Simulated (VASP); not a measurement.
# ZnC2 (I4/mmm) in VASP: a series of runs

Runs on ZnC2. Level: LDA. Tasks: relaxation of cell and atoms.

Program: VASP 6.6.1. These are calculated values, not measurements. Logs are shortened: lines on timing, memory, paths and dates and some standing lists are left out, and cuts for length are marked.

## (1) The cell of the first run

It takes space group I4/mmm (No. 139, tetragonal). Conventional cell: a = 3.916 Å, b = 3.916 Å, c = 4.991 Å, α = 90.00°, β = 90.00°, γ = 90.00°. Zn (site symmetry 4/mmm) has 2 C at 1.88 Å within 2.5 Å. Within 1.7 Å of C (site symmetry 4mm) lie 1 C at 1.24 Å.

## (2) Relaxation of cell and atoms, LDA, target pressure 4 GPa, at which the enthalpy is minimised

INCAR reads:

```
SYSTEM = ZnC2
PREC = Accurate ; ENCUT = 600
EDIFF = 1E-7 ; ISMEAR = 0
SIGMA = 0.01 ; LREAL = .FALSE.
LASPH = .TRUE. ; NELM = 100
ALGO = Normal ; ISIF = 3
LWAVE = .FALSE. ; LCHARG = .FALSE.
IBRION = 2 ; NSW = 80
EDIFFG = -0.001 ; PSTRESS = 40.0
```

KPOINTS reads:

```
regular mesh
0
G
  8 8 8
  0 0 0
```

POSCAR reads:

```
ZnC2
1.0
   -1.9580568463      1.9580568463      2.4955690699
    1.9580568463     -1.9580568463      2.4955690699
    1.9580568463      1.9580568463     -2.4955690699
Zn C
1 2
Direct
    0.0000000000      0.0000000000      0.0000000000
    0.6238861176      0.6238861176      0.0000000000
    0.3761138824      0.3761138824      0.0000000000
```

Potentials or basis: VASP PAW LDA potentials, release 64 (Zn, C).

The run is started by

```bash
cat potpaw_LDA.64/Zn/POTCAR potpaw_LDA.64/C/POTCAR > POTCAR
mpirun -np 1 vasp_std > vasp.out
```

OUTCAR:

```text
SYSTEM = ZnC2
   PREC = Accurate
   ENCUT = 600
   EDIFF = 1E-7
   ISMEAR = 0
   LREAL = .FALSE.
   LASPH = .TRUE.
   NELM = 100
   ISIF = 3
   IBRION = 2
   NSW = 80
   EDIFFG = -0.001
   PSTRESS = 40.0

 ion  position               nearest neighbor table
   1  0.000  0.000  0.000-   2 1.88   3 1.88
   2  0.624  0.624  0.000-   3 1.24   1 1.88
   3  0.376  0.376  0.000-   2 1.24   1 1.88

  LATTYP: Found a body centered tetragonal cell.
 ALAT       =     3.9161136926
 C/A-ratio  =     1.2745130840

  Lattice vectors:

 A1 = (  -1.9580568463,   1.9580568463,   2.4955690699)
 A2 = (   1.9580568463,  -1.9580568463,   2.4955690699)
 A3 = (   1.9580568463,   1.9580568463,  -2.4955690699)

Analysis of symmetry for initial positions (statically):
=====================================================================
 Subroutine PRICEL returns:
 Original cell was already a primitive cell.

 Routine SETGRP: Setting up the symmetry group for a
 body centered tetragonal supercell.

 Subroutine GETGRP returns: Found 16 space group operations
 (whereof 16 operations were pure point group operations)
 out of a pool of 16 trial point group operations.

The static configuration has the point symmetry D_4h.

Analysis of symmetry for dynamics (positions and initial velocities):
=====================================================================
 Subroutine PRICEL returns:
 Original cell was already a primitive cell.

 Routine SETGRP: Setting up the symmetry group for a
 body centered tetragonal supercell.

 Subroutine GETGRP returns: Found 16 space group operations
 (whereof 16 operations were pure point group operations)
 out of a pool of 16 trial point group operations.

The dynamic configuration has the point symmetry D_4h.

 Subroutine INISYM returns: Found 16 space group operations
 (whereof 16 operations are pure point group operations),
 and found     1 'primitive' translations

----------------------------------------------------------------------------------------

                                     Primitive cell

  volume of cell :      38.2719

  direct lattice vectors                    reciprocal lattice vectors
    -1.958056846  1.958056846  2.495569070     0.000000000  0.255355201  0.200355104
     1.958056846 -1.958056846  2.495569070     0.255355201  0.000000000  0.200355104
     1.958056846  1.958056846 -2.495569070     0.255355201  0.255355201  0.000000000

  length of vectors
     3.727712195  3.727712195  3.727712195     0.324574254  0.324574254  0.361126789

  position of ions in fractional coordinates (direct lattice)
     0.000000000  0.000000000  0.000000000
     0.623886118  0.623886118  0.000000000
     0.376113882  0.376113882  0.000000000

  ion indices of the primitive-cell ions
   primitive index   ion index
                 1           1
                 2           2
                 3           3

----------------------------------------------------------------------------------------

 KPOINTS: regular mesh

Automatic generation of k-mesh.
 Grid dimensions read from file:
 generate k-points for:    8    8    8

 Generating k-lattice:

  Cartesian coordinates                     Fractional coordinates (reciprocal lattice)
     0.000000000  0.031919400  0.025044388     0.125000000  0.000000000  0.000000000
     0.031919400  0.000000000  0.025044388     0.000000000  0.125000000  0.000000000
     0.031919400  0.031919400  0.000000000     0.000000000  0.000000000  0.125000000

  Length of vectors
     0.040571782  0.040571782  0.045140849

  Shift w.r.t. Gamma in fractional coordinates (k-lattice)
     0.000000000  0.000000000  0.000000000

 Subroutine IBZKPT returns following result:
 ===========================================

 Found     59 irreducible k-points:

 Following reciprocal coordinates:
            Coordinates               Weight
  0.000000  0.000000  0.000000      1.000000
  0.125000  0.000000  0.000000      8.000000
  0.250000  0.000000  0.000000      8.000000
  0.375000  0.000000 -0.000000      8.000000
  0.500000  0.000000  0.000000      4.000000
  0.125000  0.125000  0.000000      8.000000
[... 16 lines left out ...]
  0.250000  0.125000  0.125000     16.000000
  0.375000  0.125000  0.125000      8.000000
 [... further k-points ...]
   k-points           NKPTS =     59   k-points in BZ     NKDIM =     59   number of bands    NBANDS=     14
   number of dos      NEDOS =    301   number of ions     NIONS =      3
   total plane-waves  NPLWV =  27000
   dimension x,y,z NGX =    30 NGY =   30 NGZ =   30
   dimension x,y,z NGXF=    60 NGYF=   60 NGZF=   60
   ions per type =               1   2
   NGX,Y,Z   is equivalent  to a cutoff of  13.38, 13.38, 13.38 a.u.
   NGXF,Y,Z  is equivalent  to a cutoff of  26.76, 26.76, 26.76 a.u.
 SYSTEM =  ZnC2
   PREC   = accura    normal or accurate (medium, high low for compatibility)
   ISTART =      0    job   : 0-new  1-cont  2-samecut
   ICHARG =      2    charge: 1-file 2-atom 10-const
   ISPIN  =      1    spin polarized calculation?
   LNONCOLLINEAR =      F non collinear calculations
   LSORBIT =      F    spin-orbit coupling
   LASPH  =      T    aspherical Exc in radial PAW
   ENCUT  =  600.0 eV  44.10 Ry    6.64 a.u.   7.45  7.45  7.45*2*pi/ulx,y,z
   NELM   =    100;   NELMIN=  2; NELMDL= -5     # of ELM steps
   EDIFF  = 0.1E-06   stopping-criterion for ELM
   LREAL  =      F    real-space projection
   EDIFFG = -.1E-02   stopping-criterion for IOM
   NSW    =     80    number of steps for IOM
   IBRION =      2    ionic relax: 0-MD 1-quasi-New 2-CG
   NFREE  =      1    steps in history (QN), initial steepest desc. (CG)
   ISIF   =      3    stress and relaxation
   ISYM   =      2    0-nonsym 1-usesym 2-fastsym
   POTIM  = 0.5000    time-step for ionic-motion
   TEBEG  =    0.0;   TEEND  =   0.0 temperature during run
   PSTRESS=   40.0 pullay stress
   NELECT =      20.0000    total number of electrons
   NUPDOWN=      -1.0000    fix difference up-down
   EMIN   =  10.00;   EMAX   =-10.00  energy-range for DOS
   EFERMI =   0.00;   METHOD = LEGACY
   ISMEAR =     0;   SIGMA  =   0.01  broadening in eV -4-tet -1-fermi 0-gaus
   EFERMI_NEDOS =   21; number of points for ismear=-14 and -15
   IALGO  =     38    algorithm
   IMIX   =      4    mixing-type and parameters
     AMIX     =   0.40;   BMIX     =  1.00
     AMIX_MAG =   1.60;   BMIX_MAG =  1.00
  volume/ion in A,a.u.               =      12.76        86.09
  Fermi-wavevector in a.u.,A,eV,Ry     =   1.318636  2.491860 23.657805  1.738800
  Thomas-Fermi vector in A             =   2.448591
   LORBIT       =      0    0 simple, 1 ext, 2 COOP (PROOUT), +10 PAW based schemes
   GGA     = CA    functional components
   LHFCALC =     F    Hartree Fock is set to
   AEXX    =    0.0000 exact exchange contribution
   IVDW    =     0    specifies the selected vdW correction
   LEPSILON=     F    determine dielectric tensor
   LRPA    =     F    only Hartree local field effects (RPA)
 conjugate gradient relaxation of ions
 non-spin polarized calculation
 Gauss-broadening in eV      SIGMA  =   0.01
  energy-cutoff  :      600.00
  volume of cell :       38.27
 maximum number of plane-waves:      1294
 NGX is ok and might be reduce to    30
   NGX = 15   NGY = 15   NGZ = 15

--------------------------------------- Ionic step        1  -------------------------------------------

 number of electron      19.9999995 magnetization

 Free energy of the ion-electron system (eV)
  ---------------------------------------------------
  ext. energy  EPLUGINS =         0.00000000
  ---------------------------------------------------
  free energy    TOTEN  =       -18.98516435 eV

  energy without entropy =      -18.98516435  energy(sigma->0) =      -18.98516435

------------------------ aborting loop because EDIFF is reached ----------------------------------------

  FORCE on cell =-STRESS in cart. coord.  units (eV):
  Direction    XX          YY          ZZ          XY          YZ          ZX
  --------------------------------------------------------------------------------------
  -------------------------------------------------------------------------------------
  Total       -0.0264940     -0.0264940      0.3516480      0.0000000      0.0000000      0.0000000
  in kB       -1.1091202     -1.1091202     14.7210426      0.0000000      0.0000000      0.0000000
  external PRESSURE =     -35.8323993 kB  Pullay stress =      40.0000000 kB
[... 96 lines left out ...]
  FREE ENERGIE OF THE ION-ELECTRON SYSTEM (eV)
  ---------------------------------------------------
  free  energy   TOTEN  =       -18.9660774425 eV

  energy  without entropy=      -18.9660774425  energy(sigma->0) =      -18.96607744

  enthalpy is  TOTEN    =       -18.0473953715 eV   P V=        0.9186820710

[... ionic steps 4 to 32 ...]

--------------------------------------- Ionic step       33  -------------------------------------------

 number of electron      20.0000003 magnetization

------------------------ aborting loop because EDIFF is reached ----------------------------------------

  FORCE on cell =-STRESS in cart. coord.  units (eV):
  Direction    XX          YY          ZZ          XY          YZ          ZX
  --------------------------------------------------------------------------------------
  -------------------------------------------------------------------------------------
  Total        0.8698764      0.8698764      0.8729369      0.0000000      0.0000000      0.0000000
  in kB       39.9627035     39.9627035     40.1033044      0.0000000      0.0000000      0.0000000
  external PRESSURE =       0.0095705 kB  Pullay stress =      40.0000000 kB
[... 63 lines left out ...]
  enthalpy is  TOTEN    =       -18.0789311901 eV   P V=        0.8706866488

--------------------------------------- Ionic step       35  -------------------------------------------

 number of electron      20.0000003 magnetization

 Free energy of the ion-electron system (eV)
  ---------------------------------------------------
  ext. energy  EPLUGINS =         0.00000000
  ---------------------------------------------------
  free energy    TOTEN  =       -18.94961995 eV

  energy without entropy =      -18.94961995  energy(sigma->0) =      -18.94961995

 E-fermi :   1.9079     XC(G=0): -11.1023

 val. band max:        1.8027215089   @ k =  -0.2500   0.2500   0.2500
 cond. band min:       4.4315452826   @ k =   0.5000   0.5000   0.0000
 fundamental gap:      2.6288237736
 Fermi energy:         1.9079086261

 k-point     1 :       0.0000    0.0000    0.0000
  band No.  band energies     occupation
      1     -12.4894      2.00000
      2      -5.5272      2.00000
      3      -4.3690      2.00000
      4      -4.3690      2.00000
      5      -4.1711      2.00000
      6      -4.1691      2.00000
      7      -2.4990      2.00000
      8      -1.5383      2.00000
      9       0.7292      2.00000
     10       0.7292      2.00000
     11       6.1327      0.00000
     12       6.1327      0.00000
     13      10.0362      0.00000
     14      11.5962      0.00000
[... 375 lines left out ...]
 k-point    24 :       0.3750    0.1250    0.1250
  band No.  band energies     occupation
      1     -11.4148      2.00000
      2      -6.4542      2.00000
      3      -4.6130      2.00000
      4      -4.5360      2.00000
      5      -4.0858      2.00000
      6      -4.0598      2.00000
      7      -3.0866      2.00000
      8      -1.4569      2.00000
      9      -0.4753      2.00000
     10      -0.0803      2.00000
     11       5.9885      0.00000
     12       6.0182      0.00000
     13       8.4434      0.00000
     14      10.8409      0.00000

 [... further k-points ...]

------------------------ aborting loop because EDIFF is reached ----------------------------------------

  FORCE on cell =-STRESS in cart. coord.  units (eV):
  Direction    XX          YY          ZZ          XY          YZ          ZX
  --------------------------------------------------------------------------------------
  -------------------------------------------------------------------------------------
  Total        0.8689588      0.8689588      0.8723998      0.0000000      0.0000000      0.0000000
  in kB       39.9205256     39.9205256     40.0786047      0.0000000      0.0000000      0.0000000
  external PRESSURE =      -0.0267814 kB  Pullay stress =      40.0000000 kB
[... 18 lines left out ...]
  FREE ENERGIE OF THE ION-ELECTRON SYSTEM (eV)
  ---------------------------------------------------
  free  energy   TOTEN  =       -18.9496199529 eV

  energy  without entropy=      -18.9496199529  energy(sigma->0) =      -18.94961995

  enthalpy is  TOTEN    =       -18.0789312075 eV   P V=        0.8706887455

 reached required accuracy - stopping structural energy minimisation
```

It took 14 min on 1 thread of Intel Xeon 8259CL, shared host; peak memory 0.18 GiB.

What came out:

```yaml
Free_energy: -18.9496 eV
Relaxed_volume: 11.62 Å³/atom
Relaxed_cell: a = 3.639 Å, b = 3.639 Å, c = 3.639 Å, α = 118.33°, β = 118.33°, γ = 92.91°
Space_group_after_relaxing_to_0.1_Å: I4/mmm (No. 139)
Energy_change_on_relaxing_the_run_minimises_the_enthalpy: +11.8 meV/atom
Ionic_steps: 35
Pressure_after_relaxing: 4.0 GPa
Band_gap_on_the_k_mesh: 2.63 eV (least direct gap 3.83 eV)
```

Step by step:
| step | energy change (eV) | largest force (eV/Å) | pressure (GPa) | volume (Å³) |
| --- | --- | --- | --- | --- |
| 1 | 0.0000 | 0.0087 | 0.42 | 38.27 |
| 2 | 0.0213 | 0.6690 | 5.43 | 36.71 |
| 3 | 0.0191 | 0.6319 | 5.12 | 36.80 |
| 4 | 0.0203 | 0.0956 | 4.95 | 36.46 |
| 5 | 0.0281 | 0.6180 | 4.75 | 35.99 |
| 6 | 0.0266 | 0.5144 | 4.59 | 35.80 |
| 7 | 0.0290 | 0.2126 | 4.26 | 35.23 |
| 8 | 0.0638 | 0.3520 | 4.12 | 34.08 |
| 9 | 0.0368 | 0.0021 | 4.09 | 34.83 |
| 10 | 0.0362 | 0.0096 | 4.14 | 34.85 |
| 11 | 0.0357 | 0.0124 | 4.07 | 34.87 |
| 12 | 0.0352 | 0.0152 | 4.00 | 34.89 |
| 13 | 0.0352 | 0.0170 | 4.01 | 34.89 |
| 14 | 0.0352 | 0.0015 | 4.01 | 34.89 |
| 15 | 0.0352 | 0.0002 | 4.00 | 34.89 |
| 16 | 0.0352 | 0.0024 | 3.97 | 34.89 |
| 17 | 0.0352 | 0.0019 | 3.99 | 34.89 |
| 18 | 0.0352 | 0.0008 | 3.97 | 34.89 |
| 19 | 0.0352 | 0.0009 | 3.97 | 34.89 |
| 20 | 0.0352 | 0.0012 | 3.97 | 34.89 |
| 21 | 0.0352 | 0.0014 | 3.97 | 34.89 |
| 22 | 0.0352 | 0.0022 | 3.99 | 34.89 |
| 23 | 0.0353 | 0.0036 | 3.99 | 34.89 |
| 24 | 0.0353 | 0.0044 | 3.98 | 34.88 |
| 25 | 0.0353 | 0.0015 | 3.98 | 34.89 |
| 26 | 0.0353 | 0.0024 | 3.98 | 34.88 |
| 27 | 0.0355 | 0.0071 | 3.99 | 34.88 |
| 28 | 0.0355 | 0.0059 | 3.99 | 34.88 |
| 29 | 0.0355 | 0.0022 | 4.00 | 34.88 |
| 30 | 0.0356 | 0.0001 | 4.01 | 34.87 |
| 31 | 0.0355 | 0.0015 | 3.99 | 34.88 |
| 32 | 0.0355 | 0.0003 | 4.01 | 34.87 |
| 33 | 0.0355 | 0.0010 | 4.00 | 34.87 |
| 34 | 0.0355 | 0.0008 | 4.01 | 34.87 |
| 35 | 0.0355 | 0.0004 | 4.00 | 34.87 |

Final structure:
```
Zn C
1.0
    -1.86500    1.86500    2.50666
     1.86500   -1.86500    2.50666
     1.86500    1.86500   -2.50666
Zn C
1 2
Direct
  0.00000 0.00000 0.00000
  0.62350 0.62350 0.00000
  0.37650 0.37650 0.00000
```

Levels at points of the mesh, in eV from the valence-band top:
```
           k point  band 7  band 8  band 9  band 10  band 11  band 12  band 13  band 14
(0.00, 0.00, 0.00)   -4.30   -3.34   -1.07    -1.07     4.33     4.33     8.23     9.79
(0.50, 0.00, 0.00)   -5.10   -3.29   -1.31    -0.69     3.27     3.90     6.89     8.27
(0.50, 0.50, 0.00)   -5.21   -5.08   -3.26    -1.74     2.63     7.50     7.98     8.30
(0.50, 0.50, 0.50)   -5.88   -3.42   -3.42    -2.19     4.71     6.89     7.65     7.65
```

Caveat: the cell is relaxed towards a set pressure, so the run minimises the enthalpy, not the energy.

## (3) Relaxation of cell and atoms, LDA, target pressure 20 GPa, at which the enthalpy is minimised

INCAR reads:

```
SYSTEM = ZnC2
  ALGO = Normal
  EDIFF = 1E-6
  EDIFFG = -0.001
  ENCUT = 600
  IBRION = 2
  ISIF = 3
  ISMEAR = 0
  LASPH = .TRUE.
  LCHARG = .FALSE.
  LREAL = .FALSE.
  LWAVE = .FALSE.
  NELM = 80
  NSW = 80
  PREC = Accurate
  PSTRESS = 200.0
  SIGMA = 0.01
```

KPOINTS reads:

```
k-points
0
G
  8 8 8
  0 0 0
```

POSCAR is that of step 2.

Potentials or basis: VASP PAW LDA potentials, release 64 (Zn, C).

The run is started by

```bash
cat potpaw_LDA.64/Zn/POTCAR potpaw_LDA.64/C/POTCAR > POTCAR
mpirun -np 1 vasp_std > vasp.out
```

It took 18 min on 1 thread of Intel Xeon 8259CL, shared host; peak memory 0.19 GiB.

Results (log left out):

```
Free energy                                                : -18.5803 eV
Relaxed volume                                             : 9.78 Å³/atom
Relaxed cell                                               : a = 3.486 Å, b = 3.486 Å, c = 3.486 Å, α = 121.32°, β = 121.32°, γ = 87.73°
Space group after relaxing (to 0.1 Å)                      : I4/mmm (No. 139)
Energy change on relaxing (the run minimises the enthalpy) : +135.0 meV/atom
Ionic steps                                                : 71
Pressure after relaxing                                    : 20.0 GPa
Band gap on the k mesh                                     : 1.30 eV (least direct gap 3.38 eV)
```

The path:
| step | energy change (eV) | largest force (eV/Å) | pressure (GPa) | volume (Å³) |
| --- | --- | --- | --- | --- |
| 1 | 0.0000 | 0.0099 | 0.45 | 38.27 |
| 3 | 0.2372 | 2.9388 | 20.47 | 34.10 |
| 5 | 0.3506 | 2.1154 | 21.47 | 31.95 |
| 7 | 0.4503 | 0.8416 | 22.40 | 29.05 |
| 9 | 0.4269 | 0.8819 | 23.19 | 29.21 |
| 11 | 0.3989 | 0.0437 | 19.97 | 29.38 |
| 13 | 0.3976 | 0.0454 | 19.88 | 29.39 |
| 15 | 0.3984 | 0.0044 | 19.91 | 29.39 |
| 17 | 0.3998 | 0.0129 | 19.73 | 29.38 |
| 19 | 0.4026 | 0.0243 | 19.91 | 29.35 |
| 21 | 0.4031 | 0.0298 | 19.91 | 29.35 |
| 23 | 0.4051 | 0.0036 | 19.95 | 29.33 |
| 25 | 0.4051 | 0.0002 | 19.96 | 29.33 |
| 27 | 0.4048 | 0.0049 | 19.99 | 29.34 |
| 29 | 0.4043 | 0.0119 | 19.97 | 29.34 |
| 31 | 0.4043 | 0.0120 | 19.97 | 29.34 |
| 33 | 0.4043 | 0.0120 | 19.97 | 29.34 |
| 35 | 0.4043 | 0.0120 | 19.97 | 29.34 |
| 37 | 0.4043 | 0.0120 | 19.97 | 29.34 |
| 39 | 0.4043 | 0.0120 | 19.97 | 29.34 |
| 41 | 0.4043 | 0.0120 | 19.97 | 29.34 |
| 43 | 0.4043 | 0.0120 | 19.97 | 29.34 |
| 45 | 0.4043 | 0.0120 | 19.97 | 29.34 |
| 47 | 0.4043 | 0.0117 | 19.97 | 29.34 |
| 49 | 0.4044 | 0.0094 | 19.99 | 29.34 |
| 51 | 0.4044 | 0.0023 | 20.02 | 29.34 |
| 53 | 0.4044 | 0.0007 | 19.99 | 29.34 |
| 55 | 0.4045 | 0.0002 | 20.00 | 29.34 |
| 57 | 0.4045 | 0.0002 | 20.01 | 29.34 |
| 59 | 0.4046 | 0.0004 | 20.01 | 29.34 |
| 61 | 0.4050 | 0.0007 | 19.99 | 29.33 |
| 63 | 0.4048 | 0.0005 | 19.96 | 29.34 |
| 65 | 0.4048 | 0.0010 | 20.00 | 29.34 |
| 67 | 0.4049 | 0.0020 | 20.01 | 29.34 |
| 69 | 0.4049 | 0.0019 | 19.99 | 29.34 |
| 71 | 0.4049 | 0.0004 | 20.00 | 29.34 |

Final structure:
```xyz
3
Lattice="-1.7082 1.7082 2.5133 1.7082 -1.7082 2.5133 1.7082 1.7082 -2.5133" Properties=species:S:1:pos:R:3 pbc="T T T"
Zn    0.0000    0.0000    0.0000
C     0.0000    0.0000    3.1321
C     0.0000    0.0000    1.8946
```

Levels at points of the mesh, in eV from the valence-band top:
```tsv
k point	band 8	band 9	band 10	band 11	band 12	band 13
(0.00, 0.00, 0.00)	-3.28	-1.91	-1.91	3.46	3.46	8.44
(0.50, 0.00, 0.00)	-4.41	-1.81	-1.05	3.23	3.51	7.01
(0.50, 0.50, 0.00)	-5.86	-3.84	-3.23	1.30	7.11	7.56
(0.50, 0.50, 0.50)	-4.51	-4.51	-2.16	3.95	6.62	7.34
```

Caveat: the cell is relaxed towards a set pressure, so the run minimises the enthalpy, not the energy; the volume moved by over 15 % at a fixed basis, so the end points are rough. A k mesh can miss the band edges.
